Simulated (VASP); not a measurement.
Set up this calculation in VASP 6.6.1, as the native input.

* Task: single point
* Functional: PBE
* Potentials or basis: VASP PAW PBE potentials, release 64 (Ac, S)
* Cutoff: 520 eV
* k mesh: 10 × 10 × 10
* Occupations: gaussian, width 0.05 eV
* Spin: no spin polarisation
* Dipole correction: no
* Further INCAR settings: ALGO = Fast; EDIFF = 1e-06; NBANDS = 16

The structure of AcS lies in POSCAR:

```
AcS
1.0
    0.0000000000      3.0454083439      3.0454083439
    3.0454083439      0.0000000000      3.0454083439
    3.0454083439      3.0454083439      0.0000000000
Ac S
1 1
Direct
    0.5000000000      0.5000000000      0.5000000000
    0.0000000000      0.0000000000      0.0000000000
```

The input as run:

INCAR

```
SYSTEM = AcS
PREC = Accurate
ENCUT = 520
EDIFF = 1E-6
ISMEAR = 0
SIGMA = 0.05
LREAL = .FALSE.
LASPH = .TRUE.
NELM = 100
ALGO = Fast
ISIF = 2
LWAVE = .FALSE.
LCHARG = .TRUE.
GGA = PE
LELF = .TRUE.
LVHAR = .TRUE.
NBANDS = 16
```

KPOINTS

```
regular mesh
0
G
  10 10 10
  0 0 0
```

Potentials or basis: VASP PAW PBE potentials, release 64 (Ac, S).

Command:

```bash
$ cat potpaw_PBE.64/Ac/POTCAR potpaw_PBE.64/S/POTCAR > POTCAR
$ mpirun -np 1 vasp_std > vasp.out
```

Results of the run:

The pressure is -0.1 GPa and the band gap on the k mesh is zero (an odd number of electrons rules out a gap without spin polarisation).

Caveat: spin-orbit coupling is left out, which moves the levels of the heavy elements; an odd number of electrons without spin polarisation forces a metal; a magnetic or distorted state may lie lower.

Run time: 28 s on 1 thread of Intel(R) Xeon(R) 6975P-C (Granite Rapids) (shared host), peak memory 0.22 GiB.
